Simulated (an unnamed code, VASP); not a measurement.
**Cs3TlS2 in VASP and in the unnamed code**

The input INCAR:

```
  PREC = Accurate
  ENCUT = 600
  EDIFF = 1E-6
  ISMEAR = 0
  SIGMA = 0.1
  LREAL = F
  LASPH = T
  NELM = 80
  ALGO = Normal
  ISIF = 3
  LWAVE = F
  LCHARG = F
  GGA = PE
  IBRION = 2
  NSW = 90
  EDIFFG = -0.04
```

KPOINTS

```
regular mesh
0
Gamma
  3 3 4
```

POSCAR

```
Cs3TlS2
1.0
    6.3456695400      0.0000000000      0.0000000000
   -3.1728347700      5.4955110200      0.0000000000
    0.0000000000      0.0000000000      6.4952182800
Cs Tl S
3 1 2
Direct
    0.3333333300      0.6666666700      0.0000000000
    0.6666666700      0.3333333300      0.0000000000
    0.0000000000      0.0000000000      0.5000000000
    0.0000000000      0.0000000000      0.0000000000
    0.3333333300      0.6666666700      0.5000000000
    0.6666666700      0.3333333300      0.5000000000
```

Input for the unnamed code:

```yaml
crystal:
  lattice:
    - [6.34566954, 0.0, 0.0]
    - [-3.17283477, 5.49551102, 0.0]
    - [0.0, 0.0, 6.49521828]
  atoms:
    - { symbol: Cs, position: [0.33333333, 0.66666667, 0.0] }
    - { symbol: Cs, position: [0.66666667, 0.33333333, 0.0] }
    - { symbol: Cs, position: [0.0, 0.0, 0.5] }
    - { symbol: Tl, position: [0.0, 0.0, 0.0] }
    - { symbol: S, position: [0.33333333, 0.66666667, 0.5] }
    - { symbol: S, position: [0.66666667, 0.33333333, 0.5] }
basis:
  ecutwfc: 420
kpoints:
  mp_grid: { grid: [3, 3, 4] }
hamiltonian:
  xc: pbe
scf:
  occupations: { method: gaussian, width: 0.1 }
  lower_state_search: "off"
output:
  forces: true
  stress: true
  eigenvalues: true
relax:
  adjacent_minimum: "off"
  f_tol: 0.04
  max_steps: 70
  cell: { stress_tol: 0.4 }
```

Alike in both runs: task relaxation of cell and atoms; functional PBE; k mesh 3 × 3 × 4; occupations gaussian, width 0.1 eV; no spin polarisation.

|  | VASP | unnamed code |
| --- | --- | --- |
| version | VASP 6.6.1 | unnamed code |
| potentials or method | VASP PAW PBE potentials, release 64 (Cs_sv, Tl_d, S) | scalar-relativistic, plane waves, PAW |
| plane-wave cutoff (eV) | 600 | 420 |
| valence electrons in the cell | 52 | 52 |

The unnamed code gave:

```
gap on the k mesh at the Fermi level, each at its own relaxed structure (eV)  : none
relaxed volume (Å³/atom)                                                      : 45.86
relaxed length of the cell vector where the two differ most in proportion (Å) : 6.784
```

**Question.** What did VASP give for the same quantities?

**Answer.** gap on the k mesh at the Fermi level, each at its own relaxed structure (eV): none; relaxed volume (Å³/atom): 46.35; relaxed length of the cell vector where the two differ most in proportion (Å): 6.827.

A gap of «none» marks a metal or a gap that the smearing closes.

The k mesh is coarse, so the values compare programs but aren't converged. Neither program's run includes spin-orbit coupling. Noted on VASP's run: the volume moved by over 15 %.

Run times:

- unnamed code: 13 s of wall time on 1 thread of an AMD EPYC 9R14 (Zen 4), started by `dft run input.yaml --threads 1 --pin off --max-ram 2560MiB --backend cpu --events-out ev --progress --plain --runs-dir out`.

Each time is that of a single run on a host shared with other jobs, which can slow it. The unnamed code's time covers its whole relaxation, of 5 steps. The unnamed code was a development build.
